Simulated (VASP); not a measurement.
# Al3B2W (P3m1) in VASP: single point with PBE

Aim: the single point of Al3B2W with PBE.

All numbers are computed with VASP 6.6.1; they aren't measurements. Logs are shortened: lines on timing, memory, paths and dates and some standing lists are left out, and cuts for length are marked.

## Step 1: The cell of the first run

It takes space group P3m1 (No. 156, trigonal). Conventional cell: a = 2.969 Å, b = 2.969 Å, c = 9.985 Å, α = 90.00°, β = 90.00°, γ = 120.00°. Al (site symmetry 3m) has 6 B at 2.44 to 2.46 Å and 9 Al at 2.76 to 2.97 Å within 3.2 Å. Within 3.6 Å of Al (site symmetry 3m) lie 3 W at 2.75 Å and 9 Al at 2.86 to 2.97 Å. Al (site symmetry 3m) has 12 Al at 2.76 to 2.97 Å within 3.6 Å. B (site symmetry 3m) has 3 B at 1.71 Å within 2.3 Å. B (site symmetry 3m) has 3 B at 1.71 Å within 2.3 Å. Within 3.1 Å of W (site symmetry 3m) lie 6 B at 2.35 to 2.38 Å and 3 Al at 2.75 Å and 6 W at 2.97 Å.

## Step 2: Single point, PBE

INCAR reads:

```
SYSTEM = Al3B2W
PREC     = Accurate       ! precision mode
ENCUT    = 500            ! plane-wave cutoff, eV
EDIFF    = 1E-6           ! SCF threshold, eV
ISMEAR   = 0              ! smearing method
SIGMA    = 0.1            ! smearing width, eV
LREAL    = .False.        ! projectors in reciprocal space
LASPH    = .True.         ! aspherical terms in the spheres
NELM     = 120            ! most SCF steps
ALGO     = Normal         ! electronic algorithm
ISIF     = 2              ! what is computed and relaxed
LWAVE    = .False.        ! write WAVECAR
LCHARG   = .False.        ! write CHGCAR
GGA      = PE             ! functional
NBANDS   = 24             ! bands
GGA_COMPAT= .False.
```

KPOINTS reads:

```
regular mesh
0
Gamma
  6 6 2
  0 0 0
```

POSCAR reads:

```
Al3B2W
1.0
    2.9690412366      0.0000000000      0.0000000000
   -1.4845206183      2.5712651358      0.0000000000
    0.0000000000      0.0000000000      9.9849947783
Al B W
3 2 1
Direct
    0.0000000000      0.0000000000      0.8258955354
    0.3333333333      0.6666666667      0.3793002357
    0.6666666667      0.3333333333      0.6087664829
    0.3333333333      0.6666666667      0.9991701552
    0.6666666667      0.3333333333      0.0029207042
    0.0000000000      0.0000000000      0.1639468866
```

Potentials or basis: VASP PAW PBE potentials, release 64 (Al, B, W_sv).

Started as:

```bash
$ cat potpaw_PBE.64/Al/POTCAR potpaw_PBE.64/B/POTCAR potpaw_PBE.64/W_sv/POTCAR > POTCAR
$ mpirun -np 1 vasp_std > vasp.out
```

OUTCAR:

```text
SYSTEM = Al3B2W
   PREC = Accurate
   ENCUT = 500
   EDIFF = 1E-6
   ISMEAR = 0
   LREAL = .False.
   LASPH = .True.
   NELM = 120
   ISIF = 2
   GGA = PE

 ion  position               nearest neighbor table
   1  0.000  0.000  0.826-   4 2.44   4 2.44   4 2.44   5 2.46   5 2.46   5 2.46   3 2.76   3 2.76
                             3 2.76   6 3.38
   2  0.333  0.667  0.379-   6 2.75   6 2.75   6 2.75   3 2.86   3 2.86   3 2.86
   3  0.667  0.333  0.609-   1 2.76   1 2.76   1 2.76   2 2.86   2 2.86   2 2.86
   4  0.333  0.667  0.999-   5 1.71   5 1.71   5 1.71   6 2.38   6 2.38   6 2.38   1 2.44   1 2.44
                             1 2.44
   5  0.667  0.333  0.003-   4 1.71   4 1.71   4 1.71   6 2.35   6 2.35   6 2.35   1 2.46   1 2.46
                             1 2.46
   6  0.000  0.000  0.164-   5 2.35   5 2.35   5 2.35   4 2.38   4 2.38   4 2.38   2 2.75   2 2.75
                             2 2.75   1 3.38

  LATTYP: Found a hexagonal cell.
 ALAT       =     2.9690412366
 C/A-ratio  =     3.3630367457

  Lattice vectors:

 A1 = (   2.9690412366,   0.0000000000,   0.0000000000)
 A2 = (  -1.4845206183,   2.5712651358,   0.0000000000)
 A3 = (   0.0000000000,   0.0000000000,   9.9849947783)

Analysis of symmetry for initial positions (statically):
=====================================================================
 Subroutine PRICEL returns:
 Original cell was already a primitive cell.

 Routine SETGRP: Setting up the symmetry group for a
 hexagonal supercell.

 Subroutine GETGRP returns: Found  6 space group operations
 (whereof  6 operations were pure point group operations)
 out of a pool of 24 trial point group operations.

The static configuration has the point symmetry C_3v.

Analysis of symmetry for dynamics (positions and initial velocities):
=====================================================================
 Subroutine PRICEL returns:
 Original cell was already a primitive cell.

 Routine SETGRP: Setting up the symmetry group for a
 hexagonal supercell.

 Subroutine GETGRP returns: Found  6 space group operations
 (whereof  6 operations were pure point group operations)
 out of a pool of 24 trial point group operations.

The dynamic configuration has the point symmetry C_3v.

 Subroutine INISYM returns: Found  6 space group operations
 (whereof  6 operations are pure point group operations),
 and found     1 'primitive' translations

----------------------------------------------------------------------------------------

                                     Primitive cell

  volume of cell :      76.2274

  direct lattice vectors                    reciprocal lattice vectors
     2.969041237  0.000000000  0.000000000     0.336809064  0.194456804  0.000000000
    -1.484520618  2.571265136  0.000000000     0.000000000  0.388913608  0.000000000
     0.000000000  0.000000000  9.984994778     0.000000000  0.000000000  0.100150278

  length of vectors
     2.969041237  2.969041237  9.984994778     0.388913608  0.388913608  0.100150278

  position of ions in fractional coordinates (direct lattice)
     0.000000000  0.000000000  0.825895535
     0.333333333  0.666666667  0.379300236
     0.666666667  0.333333333  0.608766483
     0.333333333  0.666666667  0.999170155
     0.666666667  0.333333333  0.002920704
     0.000000000  0.000000000  0.163946887

  ion indices of the primitive-cell ions
   primitive index   ion index
                 1           1
                 2           2
                 3           3
                 4           4
                 5           5
                 6           6

----------------------------------------------------------------------------------------

 KPOINTS: regular mesh

Automatic generation of k-mesh.
 Grid dimensions read from file:
 generate k-points for:    6    6    2

 Generating k-lattice:

  Cartesian coordinates                     Fractional coordinates (reciprocal lattice)
     0.056134844  0.032409467  0.000000000     0.166666667  0.000000000  0.000000000
     0.000000000  0.064818935  0.000000000     0.000000000  0.166666667  0.000000000
     0.000000000  0.000000000  0.050075139     0.000000000  0.000000000  0.500000000

  Length of vectors
     0.064818935  0.064818935  0.050075139

  Shift w.r.t. Gamma in fractional coordinates (k-lattice)
     0.000000000  0.000000000  0.000000000

 Subroutine IBZKPT returns following result:
 ===========================================

 Found     14 irreducible k-points:

 Following reciprocal coordinates:
            Coordinates               Weight
  0.000000  0.000000  0.000000      1.000000
  0.166667  0.000000  0.000000      6.000000
  0.333333 -0.000000  0.000000      6.000000
  0.500000 -0.000000  0.000000      3.000000
  0.166667  0.166667  0.000000      6.000000
  0.333333  0.166667  0.000000     12.000000
  0.333333  0.333333  0.000000      2.000000
  0.000000  0.000000  0.500000      1.000000
  0.166667  0.000000  0.500000      6.000000
  0.333333 -0.000000  0.500000      6.000000
  0.500000 -0.000000  0.500000      3.000000
  0.166667  0.166667  0.500000      6.000000
  0.333333  0.166667  0.500000     12.000000
  0.333333  0.333333  0.500000      2.000000
   k-points           NKPTS =     14   k-points in BZ     NKDIM =     14   number of bands    NBANDS=     24
   number of dos      NEDOS =    301   number of ions     NIONS =      6
   total plane-waves  NPLWV =  46080
   dimension x,y,z NGX =    24 NGY =   24 NGZ =   80
   dimension x,y,z NGXF=    48 NGYF=   48 NGZF=  160
   ions per type =               3   2   1
   NGX,Y,Z   is equivalent  to a cutoff of  13.44, 13.44, 13.32 a.u.
   NGXF,Y,Z  is equivalent  to a cutoff of  26.88, 26.88, 26.64 a.u.
 SYSTEM =  Al3B2W
   PREC   = accura    normal or accurate (medium, high low for compatibility)
   ISTART =      0    job   : 0-new  1-cont  2-samecut
   ICHARG =      2    charge: 1-file 2-atom 10-const
   ISPIN  =      1    spin polarized calculation?
   LNONCOLLINEAR =      F non collinear calculations
   LSORBIT =      F    spin-orbit coupling
   LASPH  =      T    aspherical Exc in radial PAW
   ENCUT  =  500.0 eV  36.75 Ry    6.06 a.u.   5.41  5.41 18.20*2*pi/ulx,y,z
   NELM   =    120;   NELMIN=  2; NELMDL= -5     # of ELM steps
   EDIFF  = 0.1E-05   stopping-criterion for ELM
   LREAL  =      F    real-space projection
   EDIFFG = 0.1E-04   stopping-criterion for IOM
   NSW    =      0    number of steps for IOM
   IBRION =     -1    ionic relax: 0-MD 1-quasi-New 2-CG
   NFREE  =      0    steps in history (QN), initial steepest desc. (CG)
   ISIF   =      2    stress and relaxation
   ISYM   =      2    0-nonsym 1-usesym 2-fastsym
   POTIM  = 0.5000    time-step for ionic-motion
   TEBEG  =    0.0;   TEEND  =   0.0 temperature during run
   PSTRESS=    0.0 pullay stress
   NELECT =      29.0000    total number of electrons
   NUPDOWN=      -1.0000    fix difference up-down
   EMIN   =  10.00;   EMAX   =-10.00  energy-range for DOS
   EFERMI =   0.00;   METHOD = LEGACY
   ISMEAR =     0;   SIGMA  =   0.10  broadening in eV -4-tet -1-fermi 0-gaus
   EFERMI_NEDOS =   21; number of points for ismear=-14 and -15
   IALGO  =     38    algorithm
   IMIX   =      4    mixing-type and parameters
     AMIX     =   0.40;   BMIX     =  1.00
     AMIX_MAG =   1.60;   BMIX_MAG =  1.00
  volume/ion in A,a.u.               =      12.70        85.73
  Fermi-wavevector in a.u.,A,eV,Ry     =   1.186234  2.241658 19.145466  1.407152
  Thomas-Fermi vector in A             =   2.322411
   LORBIT       =      0    0 simple, 1 ext, 2 COOP (PROOUT), +10 PAW based schemes
   GGA     = PE    functional components
   LHFCALC =     F    Hartree Fock is set to
   AEXX    =    0.0000 exact exchange contribution
   IVDW    =     0    specifies the selected vdW correction
   LEPSILON=     F    determine dielectric tensor
   LRPA    =     F    only Hartree local field effects (RPA)
 non-spin polarized calculation
 Gauss-broadening in eV      SIGMA  =   0.10
  energy-cutoff  :      500.00
  volume of cell :       76.23
 maximum number of plane-waves:      1980
 NGX is ok and might be reduce to    24
   NGX = 11   NGY = 11   NGZ = 37

 number of electron      29.0000001 magnetization

 Free energy of the ion-electron system (eV)
  ---------------------------------------------------
  ext. energy  EPLUGINS =         0.00000000
  ---------------------------------------------------
  free energy    TOTEN  =       -37.83810424 eV

  energy without entropy =      -37.82003338  energy(sigma->0) =      -37.82906881

 E-fermi :   9.2465     XC(G=0): -11.3483

 val. band max:        9.2359517771   @ k =   0.3333  -0.0000   0.0000
 cond. band min:       9.2738690230   @ k =   0.1667   0.0000   0.0000
 fundamental gap:      0.0379172459
 Fermi energy:         9.2465309077

 k-point     1 :       0.0000    0.0000    0.0000
  band No.  band energies     occupation
      1     -65.1351      2.00000
      2     -29.5190      2.00000
      3     -29.0526      2.00000
      4     -29.0526      2.00000
      5      -5.5332      2.00000
      6      -1.2470      2.00000
[... 16 lines left out ...]
     23      18.7251      0.00000
     24      18.7737      0.00000

 k-point     2 :       0.1667    0.0000    0.0000
  band No.  band energies     occupation
      1     -65.1244      2.00000
      2     -29.4930      2.00000
      3     -29.2137      2.00000
      4     -29.0902      2.00000
      5      -5.0272      2.00000
      6      -0.6316      2.00000
[... 16 lines left out ...]
     23      16.2788      0.00000
     24      17.0984      0.00000

 k-point     3 :       0.3333   -0.0000    0.0000
  band No.  band energies     occupation
      1     -65.1031      2.00000
      2     -29.5279      2.00000
      3     -29.4379      2.00000
      4     -29.1646      2.00000
      5      -3.6020      2.00000
      6       0.9729      2.00000
[... 16 lines left out ...]
     23      15.2483      0.00000
     24      15.6939      0.00000
[... 244 lines left out ...]
 k-point    13 :       0.3333    0.1667    0.5000
  band No.  band energies     occupation
      1     -65.0924      2.00000
      2     -29.5996      2.00000
      3     -29.4123      2.00000
      4     -29.2847      2.00000
      5      -2.2728      2.00000
      6       0.2105      2.00000
[... 16 lines left out ...]
     23      14.0017      0.00000
     24      15.5032      0.00000

 k-point    14 :       0.3333    0.3333    0.5000
  band No.  band energies     occupation
      1     -65.0870      2.00000
      2     -29.4928      2.00000
      3     -29.4902      2.00000
      4     -29.3991      2.00000
      5      -0.4676      2.00000
      6      -0.4646      2.00000
[... 16 lines left out ...]
     23      15.5832      0.00000
     24      15.8805      0.00000

------------------------ aborting loop because EDIFF is reached ----------------------------------------

  FORCE on cell =-STRESS in cart. coord.  units (eV):
  Direction    XX          YY          ZZ          XY          YZ          ZX
  --------------------------------------------------------------------------------------
  -------------------------------------------------------------------------------------
  Total       -0.0841040     -0.0841040      0.4942831     -0.0000000      0.0000000      0.0000000
  in kB       -1.7677311     -1.7677311     10.3890390     -0.0000000      0.0000000      0.0000000
  external PRESSURE =       2.2845256 kB  Pullay stress =       0.0000000 kB

 VOLUME and BASIS-vectors are now :
 -----------------------------------------------------------------------------
  energy-cutoff  :      500.00
  volume of cell :       76.23
      direct lattice vectors                 reciprocal lattice vectors
     2.969041237  0.000000000  0.000000000     0.336809064  0.194456804  0.000000000
    -1.484520618  2.571265136  0.000000000     0.000000000  0.388913608  0.000000000
     0.000000000  0.000000000  9.984994778     0.000000000  0.000000000  0.100150278

 POSITION                                       TOTAL-FORCE (eV/Angst)
 -----------------------------------------------------------------------------------
      0.00000      0.00000      8.24656         0.000000      0.000000     -0.074376
     -0.00000      1.71418      3.78731         0.000000      0.000000      0.077337
      1.48452      0.85709      6.07853        -0.000000      0.000000     -0.004569
     -0.00000      1.71418      9.97671        -0.000000      0.000000      0.075310
      1.48452      0.85709      0.02916         0.000000     -0.000000     -0.019032
      0.00000      0.00000      1.63701        -0.000000      0.000000     -0.054669
 -----------------------------------------------------------------------------------
    total drift:                               -0.000000     -0.000000      0.000791

  FREE ENERGIE OF THE ION-ELECTRON SYSTEM (eV)
  ---------------------------------------------------
  free  energy   TOTEN  =       -37.8381042446 eV

  energy  without entropy=      -37.8200333780  energy(sigma->0) =      -37.82906881
```

It took 14 s on 1 thread of Intel Xeon 6975P-C (Granite Rapids), shared host; peak memory 0.2 GiB.

Results:

- Free energy: -37.8381 eV
- Pressure: 0.2 GPa
- Largest force: 0.077 eV/Å

Forces on the atoms (eV/Å):
```
Al   0.000  0.000 -0.074
Al   0.000  0.000  0.077
Al   0.000  0.000 -0.005
B    0.000  0.000  0.075
B    0.000  0.000 -0.019
W    0.000  0.000 -0.055
```

Caveat: the k points lie up to 0.41 Å⁻¹ apart; spin-orbit coupling is left out, which moves the levels of the heavy elements.
